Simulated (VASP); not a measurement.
# BeSiSb2 (R3m) in VASP: settings compared

Aim: see how the results for BeSiSb2 move with the level of theory and the settings. Levels: r2SCAN, PBE. Tasks: relaxation of cell and atoms, single point.

Program: VASP 6.6.1. These are calculated values, not measurements. Logs are shortened: lines on timing, memory, paths and dates and some standing lists are left out, and cuts for length are marked.

**1. The cell of the first run**

It takes space group R3m (No. 160, trigonal). The conventional cell has a = 4.136 Å, b = 4.136 Å, c = 20.215 Å, α = 90.00°, β = 90.00°, γ = 120.00°. Be (site symmetry 3m) has 4 Sb at 2.44 to 2.51 Å within 3.2 Å. Si (site symmetry 3m) has 4 Sb at 2.57 to 2.65 Å within 3.4 Å. Within 3.2 Å of Sb (site symmetry 3m) lie 3 Be at 2.44 Å and 1 Si at 2.57 Å. Sb (site symmetry 3m) has 1 Be at 2.51 Å and 3 Si at 2.65 Å within 3.3 Å.

**2. Relaxation of cell and atoms, r2SCAN**

Contents of POSCAR:

```
BeSiSb2
1.0
    2.0678715931      1.1938862210      6.7383091086
   -2.0678715931      1.1938862210      6.7383091086
    0.0000000000     -2.3877724419      6.7383091086
Be Si Sb
1 1 2
Direct
    1.0074618538      0.0074618538      0.0074618538
    0.4931599330      0.4931599330      0.4931599330
    0.3658866762      0.3658866762      0.3658866762
    0.8834915371      0.8834915371      0.8834915371
```

Contents of INCAR.step1:

```
SYSTEM = BeSiSb2
  PREC = Accurate
  ENCUT = 600
  ISMEAR = -1
  SIGMA = 0.02
  LREAL = .False.
  LASPH = .True.
  NELM = 100
  GGA = PE
  ALGO = Normal
  EDIFF = 1E-4
  LWAVE = .True.
  LCHARG = .False.
```

Contents of INCAR.step2:

```
SYSTEM = BeSiSb2
  PREC = Accurate
  ENCUT = 600
  EDIFF = 1E-7
  ISMEAR = -1
  SIGMA = 0.02
  LREAL = .False.
  LASPH = .True.
  NELM = 100
  ALGO = Normal
  ISIF = 3
  LWAVE = .False.
  LCHARG = .False.
  METAGGA = R2SCAN
  LMIXTAU = .True.
  IBRION = 2
  NSW = 80
  EDIFFG = -0.005
  ISTART = 1
```

Contents of KPOINTS:

```
Automatic mesh
0
Gamma
  6 6 6
  0 0 0
```

Potentials or basis: VASP PAW PBE potentials, release 64 (Be, Si, Sb).

On the command line:

```sh
$ cat potpaw_PBE.64/Be/POTCAR potpaw_PBE.64/Si/POTCAR potpaw_PBE.64/Sb/POTCAR > POTCAR
$ cp INCAR.step1 INCAR
$ mpirun -np 1 vasp_std > vasp.out
$ cp INCAR.step2 INCAR
$ mpirun -np 1 vasp_std > vasp.out
```

OUTCAR:

```text
SYSTEM = BeSiSb2
   PREC = Accurate
   ENCUT = 600
   EDIFF = 1E-7
   ISMEAR = -1
   LREAL = .False.
   LASPH = .True.
   NELM = 100
   ISIF = 3
   METAGGA = R2SCAN
   IBRION = 2
   NSW = 80
   EDIFFG = -0.005
   ISTART = 1

 ion  position               nearest neighbor table
   1  0.007  0.007  0.007-   3 2.44   3 2.44   3 2.44   4 2.51
   2  0.493  0.493  0.493-   3 2.57   4 2.65   4 2.65   4 2.65
   3  0.366  0.366  0.366-   1 2.44   1 2.44   1 2.44   2 2.57
   4  0.883  0.883  0.883-   1 2.51   2 2.65   2 2.65   2 2.65

  LATTYP: Found a trigonal (rhomboedric) cell.
 ALAT       =     7.1488647265
 COS(alpha) =     0.8326587643

  Lattice vectors:

 A1 = (   2.0678715931,   1.1938862210,   6.7383091086)
 A2 = (  -2.0678715931,   1.1938862210,   6.7383091086)
 A3 = (   0.0000000000,  -2.3877724419,   6.7383091086)

Analysis of symmetry for initial positions (statically):
=====================================================================
 Subroutine PRICEL returns:
 Original cell was already a primitive cell.

 Routine SETGRP: Setting up the symmetry group for a
 trigonal (rhombohedral) supercell.

 Subroutine GETGRP returns: Found  6 space group operations
 (whereof  6 operations were pure point group operations)
 out of a pool of 12 trial point group operations.

The static configuration has the point symmetry C_3v.

Analysis of symmetry for dynamics (positions and initial velocities):
=====================================================================
 Subroutine PRICEL returns:
 Original cell was already a primitive cell.

 Routine SETGRP: Setting up the symmetry group for a
 trigonal (rhombohedral) supercell.

 Subroutine GETGRP returns: Found  6 space group operations
 (whereof  6 operations were pure point group operations)
 out of a pool of 12 trial point group operations.

The dynamic configuration has the point symmetry C_3v.

 Subroutine INISYM returns: Found  6 space group operations
 (whereof  6 operations are pure point group operations),
 and found     1 'primitive' translations

----------------------------------------------------------------------------------------

                                     Primitive cell

  volume of cell :      99.8134

  direct lattice vectors                    reciprocal lattice vectors
     2.067871593  1.193886221  6.738309109     0.241794511  0.139600126  0.049468395
    -2.067871593  1.193886221  6.738309109    -0.241794511  0.139600126  0.049468395
     0.000000000 -2.387772442  6.738309109     0.000000000 -0.279200252  0.049468395

  length of vectors
     7.148864726  7.148864726  7.148864726     0.283548766  0.283548766  0.283548766

  position of ions in fractional coordinates (direct lattice)
     0.007461854  0.007461854  0.007461854
     0.493159933  0.493159933  0.493159933
     0.365886676  0.365886676  0.365886676
     0.883491537  0.883491537  0.883491537

  ion indices of the primitive-cell ions
   primitive index   ion index
                 1           1
                 2           2
                 3           3
                 4           4

----------------------------------------------------------------------------------------

 KPOINTS: Automatic mesh

Automatic generation of k-mesh.
 Grid dimensions read from file:
 generate k-points for:    6    6    6

 Generating k-lattice:

  Cartesian coordinates                     Fractional coordinates (reciprocal lattice)
     0.040299085  0.023266688  0.008244732     0.166666667 -0.000000000  0.000000000
    -0.040299085  0.023266688  0.008244732    -0.000000000  0.166666667  0.000000000
     0.000000000 -0.046533375  0.008244732     0.000000000  0.000000000  0.166666667

  Length of vectors
     0.047258128  0.047258128  0.047258128

  Shift w.r.t. Gamma in fractional coordinates (k-lattice)
     0.000000000  0.000000000  0.000000000

 Subroutine IBZKPT returns following result:
 ===========================================

 Found     32 irreducible k-points:

 Following reciprocal coordinates:
            Coordinates               Weight
  0.000000  0.000000  0.000000      1.000000
  0.166667  0.000000  0.000000      6.000000
  0.333333 -0.000000  0.000000      6.000000
  0.500000 -0.000000  0.000000      3.000000
  0.166667  0.166667  0.000000      6.000000
  0.333333  0.166667  0.000000     12.000000
[... 16 lines left out ...]
  0.500000  0.500000  0.166667      6.000000
 -0.333333  0.500000  0.166667     12.000000
 [... further k-points ...]
   k-points           NKPTS =     32   k-points in BZ     NKDIM =     32   number of bands    NBANDS=     12
   number of dos      NEDOS =    301   number of ions     NIONS =      4
   total plane-waves  NPLWV = 216000
   dimension x,y,z NGX =    60 NGY =   60 NGZ =   60
   dimension x,y,z NGXF=   120 NGYF=  120 NGZF=  120
   ions per type =               1   1   2
   NGX,Y,Z   is equivalent  to a cutoff of  13.95, 13.95, 13.95 a.u.
   NGXF,Y,Z  is equivalent  to a cutoff of  27.91, 27.91, 27.91 a.u.
 SYSTEM =  BeSiSb2
   PREC   = accura    normal or accurate (medium, high low for compatibility)
   ISTART =      1    job   : 0-new  1-cont  2-samecut
   ICHARG =      0    charge: 1-file 2-atom 10-const
   ISPIN  =      1    spin polarized calculation?
   LNONCOLLINEAR =      F non collinear calculations
   LSORBIT =      F    spin-orbit coupling
   LASPH  =      T    aspherical Exc in radial PAW
   ENCUT  =  600.0 eV  44.10 Ry    6.64 a.u.  14.28 14.28 14.28*2*pi/ulx,y,z
   NELM   =    100;   NELMIN=  2; NELMDL=  0     # of ELM steps
   EDIFF  = 0.1E-06   stopping-criterion for ELM
   LREAL  =      F    real-space projection
   EDIFFG = -.5E-02   stopping-criterion for IOM
   NSW    =     80    number of steps for IOM
   IBRION =      2    ionic relax: 0-MD 1-quasi-New 2-CG
   NFREE  =      1    steps in history (QN), initial steepest desc. (CG)
   ISIF   =      3    stress and relaxation
   ISYM   =      2    0-nonsym 1-usesym 2-fastsym
   POTIM  = 0.5000    time-step for ionic-motion
   TEBEG  =    0.0;   TEEND  =   0.0 temperature during run
   PSTRESS=    0.0 pullay stress
   NELECT =      16.0000    total number of electrons
   NUPDOWN=      -1.0000    fix difference up-down
   EMIN   =  10.00;   EMAX   =-10.00  energy-range for DOS
   EFERMI =   0.00;   METHOD = LEGACY
   ISMEAR =    -1;   SIGMA  =   0.02  broadening in eV -4-tet -1-fermi 0-gaus
   EFERMI_NEDOS =   21; number of points for ismear=-14 and -15
   IALGO  =     38    algorithm
   IMIX   =      4    mixing-type and parameters
     AMIX     =   0.40;   BMIX     =  1.00
     AMIX_MAG =   1.60;   BMIX_MAG =  1.00
  volume/ion in A,a.u.               =      24.95       168.39
  Fermi-wavevector in a.u.,A,eV,Ry     =   0.889307  1.680547 10.760409  0.790868
  Thomas-Fermi vector in A             =   2.010851
   LORBIT       =      0    0 simple, 1 ext, 2 COOP (PROOUT), +10 PAW based schemes
   METAGGA = R2SCAN    functional components
   LHFCALC =     F    Hartree Fock is set to
   AEXX    =    0.0000 exact exchange contribution
   IVDW    =     0    specifies the selected vdW correction
   LEPSILON=     F    determine dielectric tensor
   LRPA    =     F    only Hartree local field effects (RPA)
 conjugate gradient relaxation of ions
 non-spin polarized calculation
  energy-cutoff  :      600.00
  volume of cell :       99.81
 maximum number of plane-waves:      3357
 NGX is ok and might be reduce to    60
   NGX = 29   NGY = 29   NGZ = 29

--------------------------------------- Ionic step        1  -------------------------------------------

 number of electron      16.0000000 magnetization

 Free energy of the ion-electron system (eV)
  ---------------------------------------------------
  ext. energy  EPLUGINS =         0.00000000
  ---------------------------------------------------
  free energy    TOTEN  =       -64.09591679 eV

  energy without entropy =      -64.09547108  energy(sigma->0) =      -64.09569393

------------------------ aborting loop because EDIFF is reached ----------------------------------------

  FORCE on cell =-STRESS in cart. coord.  units (eV):
  Direction    XX          YY          ZZ          XY          YZ          ZX
  --------------------------------------------------------------------------------------
  -------------------------------------------------------------------------------------
  Total       -0.4294636     -0.4294636     -0.5152629      0.0000000     -0.0000000      0.0000000
  in kB       -6.8936345     -6.8936345     -8.2708616      0.0000000     -0.0000000      0.0000000
  external PRESSURE =      -7.3527102 kB  Pullay stress =       0.0000000 kB
[... 213 lines left out ...]
  energy  without entropy=      -64.0993488923  energy(sigma->0) =      -64.09956931

--------------------------------------- Ionic step        7  -------------------------------------------

 number of electron      16.0000000 magnetization

 Free energy of the ion-electron system (eV)
  ---------------------------------------------------
  ext. energy  EPLUGINS =         0.00000000
  ---------------------------------------------------
  free energy    TOTEN  =       -64.09980443 eV

  energy without entropy =      -64.09936443  energy(sigma->0) =      -64.09958443

 E-fermi :   5.7931     XC(G=0):  -9.4995

 val. band max:        5.7715896103   @ k =   0.1667   0.1667   0.1667
 cond. band min:       5.8782467760   @ k =   0.0000   0.0000   0.0000
 fundamental gap:      0.1066571657
 Fermi energy:         5.7930961790

 k-point     1 :       0.0000    0.0000    0.0000
  band No.  band energies     occupation
      1      -7.1422      2.00000
      2      -4.4167      2.00000
      3      -1.5621      2.00000
      4       3.7960      2.00000
      5       3.7960      2.00000
      6       5.3793      2.00000
      7       5.8782      0.02792
      8       5.9436      0.00108
      9       5.9436      0.00108
     10       7.5416      0.00000
     11       7.5416      0.00000
     12       8.1750      0.00000
[... 331 lines left out ...]
 k-point    24 :      -0.3333    0.5000    0.1667
  band No.  band energies     occupation
      1      -5.1861      2.00000
      2      -4.1255      2.00000
      3      -2.1260      2.00000
      4       0.4963      2.00000
      5       1.5685      2.00000
      6       2.6590      2.00000
      7       3.3256      2.00000
      8       3.9130      2.00000
      9       6.5330      0.00000
     10       7.3966      0.00000
     11       8.4450      0.00000
     12       9.8476      0.00000

 [... further k-points ...]
[... 5 lines left out ...]
  --------------------------------------------------------------------------------------
  -------------------------------------------------------------------------------------
  Total       -0.0011575     -0.0011575      0.0088054      0.0000000      0.0000000      0.0000000
  in kB       -0.0187796     -0.0187796      0.1428567      0.0000000      0.0000000      0.0000000
  external PRESSURE =       0.0350992 kB  Pullay stress =       0.0000000 kB
[... 19 lines left out ...]
  FREE ENERGIE OF THE ION-ELECTRON SYSTEM (eV)
  ---------------------------------------------------
  free  energy   TOTEN  =       -64.0998044275 eV

  energy  without entropy=      -64.0993644324  energy(sigma->0) =      -64.09958443

 reached required accuracy - stopping structural energy minimisation
```

Wall time 27 min (1 thread of Intel Xeon Platinum 8488C (Sapphire Rapids), shared host); peak memory 0.61 GiB.

What came out:

```
Free energy                            : -64.0998 eV
Relaxed volume                         : 24.69 Å³/atom
Relaxed cell                           : a = 7.124 Å, b = 7.124 Å, c = 7.124 Å, α = 33.62°, β = 33.62°, γ = 33.62°
Space group after relaxing (to 0.05 Å) : R3m (No. 160)
Energy gained by relaxing              : 1.0 meV/atom
Ionic steps                            : 7
Pressure after relaxing                : 0.0 GPa
Largest force after relaxing           : 0.005 eV/Å
Band gap on the k mesh                 : zero (band 8 reaches 5.94 eV, above the bottom of band 9 at 5.59 eV)
```

Forces on the atoms (eV/Å):
```
Be   0.000  0.000 -0.005
Si   0.000  0.000 -0.002
Sb   0.000  0.000  0.003
Sb   0.000  0.000  0.004
```

Step by step:
```
step  energy change (eV)  largest force (eV/Å)  pressure (GPa)  volume (Å³)
   1              0.0000                0.1489           -0.74        99.81
   2             -0.0032                0.0190            0.36        98.17
   3             -0.0036                0.0501            0.07        98.59
   4             -0.0036                0.0519            0.05        98.61
   5             -0.0038                0.0293            0.02        98.70
   6             -0.0039                0.0062           -0.01        98.78
   7             -0.0039                0.0046            0.00        98.76
```

Final structure:
```
Be Si Sb
1.0
     2.06039    1.18957    6.71538
    -2.06039    1.18957    6.71538
     0.00000   -2.37913    6.71538
Be Si Sb
1 1 2
Direct
  0.00742 0.00742 0.00742
  0.49316 0.49316 0.49316
  0.36640 0.36640 0.36640
  0.88302 0.88302 0.88302
```

Caveat: the PAW data sets were made with another functional, which shifts forces and pressure a little; spin-orbit coupling is left out, which moves the levels of the heavy elements.

**3. Single point, PBE**

Contents of INCAR:

```
SYSTEM = BeSiSb2
ALGO = Normal
EDIFF = 1E-7
ENCUT = 520
GGA = PE
ISIF = 2
ISMEAR = -1
LASPH = .TRUE.
LCHARG = .FALSE.
LREAL = .FALSE.
LWAVE = .FALSE.
NBANDS = 16
NELM = 100
PREC = Accurate
SIGMA = 0.02
```

Contents of KPOINTS:

```
k-points
0
G
  8 8 8
  0 0 0
```

POSCAR is that of step 2.

Potentials or basis: VASP PAW PBE potentials, release 64 (Be, Si, Sb).

On the command line:

```sh
$ cat potpaw_PBE.64/Be/POTCAR potpaw_PBE.64/Si/POTCAR potpaw_PBE.64/Sb/POTCAR > POTCAR
$ mpirun -np 1 vasp_std > vasp.out
```

It took 5.3 min on 1 thread of AMD EPYC 7R43 (Zen 3), shared host; peak memory 0.39 GiB.

Results (log left out):

| Property | Result |
| --- | --- |
| Free energy | -16.9185 eV |
| Pressure | 0.2 GPa |
| Largest force | 0.032 eV/Å |
| Band gap on the k mesh | zero (band 8 reaches 5.88 eV, above the bottom of band 9 at 5.38 eV) |

Forces on the atoms (eV/Å):
```
Be   0.000  0.000 -0.008
Si   0.000  0.000  0.009
Sb   0.000  0.000 -0.032
Sb   0.000  0.000  0.031
```

Levels at points of the mesh, in eV from the Fermi level:
| k point | band 5 | band 6 | band 7 | band 8 | band 9 | band 10 | band 11 | band 12 |
| --- | --- | --- | --- | --- | --- | --- | --- | --- |
| (0.00, 0.00, 0.00) | -1.70 | -0.36 | -0.01 | 0.24 | 0.24 | 1.76 | 1.76 | 2.29 |
| (0.50, 0.00, 0.00) | -3.81 | -3.33 | -2.93 | -1.61 | 0.79 | 2.59 | 3.28 | 4.13 |
| (0.50, 0.50, 0.00) | -3.17 | -2.90 | -1.32 | -1.02 | -0.27 | 0.66 | 2.31 | 2.91 |
| (0.50, 0.50, 0.50) | -1.56 | -1.56 | -0.32 | -0.32 | 0.43 | 2.45 | 2.45 | 2.68 |

Caveat: spin-orbit coupling is left out, which moves the levels of the heavy elements.
